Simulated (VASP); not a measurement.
Write the native input for VASP 6.6.1 that does the following.

```yaml
Task: single point
Functional: pbesol exchange, pbe correlation
Potentials_or_basis: VASP PAW PBE potentials, release 64 (Hf_pv, B)
Cutoff: 500 eV
k_mesh: 8 × 8 × 6
Occupations: fermi-dirac, width 0.01 eV
Spin: non-collinear spin, zero start, spin-orbit coupling
Starting_moments: "[[0.0, 0.0, 0.0], [0.0, 0.0, 0.0], [0.0, 0.0, 0.0]] μB"
Dipole_correction: no
Further_INCAR_settings: ALGO = Normal; EDIFF = 1e-06; NBANDS = 29
```

The structure of HfB2 lies in POSCAR:

```
HfB2
1.0
    3.1236280000     -0.0133170000      0.0169150000
   -1.5733460000      2.7133590000     -0.0762090000
    0.0187470000     -0.0867040000      3.5168810000
Hf B
1 2
Direct
    0.0000000000      0.0000000000      0.0000000000
    0.6664920549      0.3331597941      0.4999261057
    0.3335079451      0.6668402059      0.5000738943
```

One way to write it, as run:

INCAR

```
SYSTEM = HfB2
PREC = Accurate
ENCUT = 500
EDIFF = 1E-6
ISMEAR = -1
SIGMA = 0.01
LREAL = .FALSE.
LASPH = .TRUE.
NELM = 200
ALGO = Normal
ISIF = 2
LWAVE = .FALSE.
LCHARG = .FALSE.
MAGMOM = 0 0 0 0 0 0 0 0 0
LORBIT = 11
LSORBIT = .TRUE.
GGA_COMPAT = .FALSE.
LORBMOM = .TRUE.
LMAXMIX = 4
GGA = LIBXC
LIBXC1 = GGA_X_PBE_SOL
LIBXC2 = GGA_C_PBE
NBANDS = 29
```

KPOINTS

```
regular mesh
0
G
  8 8 6
  0 0 0
```

Potentials or basis: VASP PAW PBE potentials, release 64 (Hf_pv, B).

Run with:

```console
$ cat potpaw_PBE.64/Hf_pv/POTCAR potpaw_PBE.64/B/POTCAR > POTCAR
$ mpirun -np 1 vasp_ncl > vasp.out
```

Results of the run:

The pressure is -4.3 GPa and the largest force is 0.019 eV/Å. The net moment is 0.00 μB per cell. The valence electrons inside the program's atomic spheres are Hf 8.79; B 1.93.

Caveat: the stress differs along the axes, from -10 to -1 GPa; the PAW data sets were made with another functional, which shifts forces and pressure a little.

Run time: 3.5 min on 1 thread of Intel(R) Xeon(R) Platinum 8488C (Sapphire Rapids), with other jobs on the host, peak memory 0.37 GiB.
